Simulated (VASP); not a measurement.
Ti:

```
CELL_PARAMETERS angstrom
-1.61882 1.61882 1.61882
1.61882 -1.61882 1.61882
1.61882 1.61882 -1.61882
ATOMIC_POSITIONS crystal
Ti 0.00000 0.00000 0.00000
```

This isn't the form of Ti at room conditions, which is hcp.

Base run:

* Program: VASP 6.6.1
* Functional: PBE
* Potentials or basis: VASP PAW PBE potentials, release 64 (Ti_sv)
* Cutoff: 500 eV
* k mesh: 11 × 11 × 11
* Occupations: fermi-dirac, width 0.05 eV
* Spin: no spin polarisation

Its results: band gap on the k mesh zero (bands 6 and 7 overlap by 1.64 eV); pressure 1.4 GPa.

Question: The run is repeated on the same cell with these changes: functional from PBE to r2SCANh; cutoff from 500 eV to 520 eV; k mesh from 11 × 11 × 11 to 6 × 6 × 6. What comes out?

Answer: Band gap on the k mesh zero (bands 6 and 7 overlap by 2.46 eV); pressure 3.3 GPa.

Several settings changed at once.

Caveats: some runs use coarse meshes; the PAW data sets were made with another functional, which shifts forces and pressure a little (at least some runs).

Wall time of the runs: PBE single point, 7.7 s on one MPI rank of Intel Xeon Platinum 8488C (Sapphire Rapids); r2SCANh single point, 11 min on one MPI rank of Intel Xeon Platinum 8259CL (Skylake/Cascade Lake). Each time covers all that its run computed. The hosts were shared, so the times are rough.
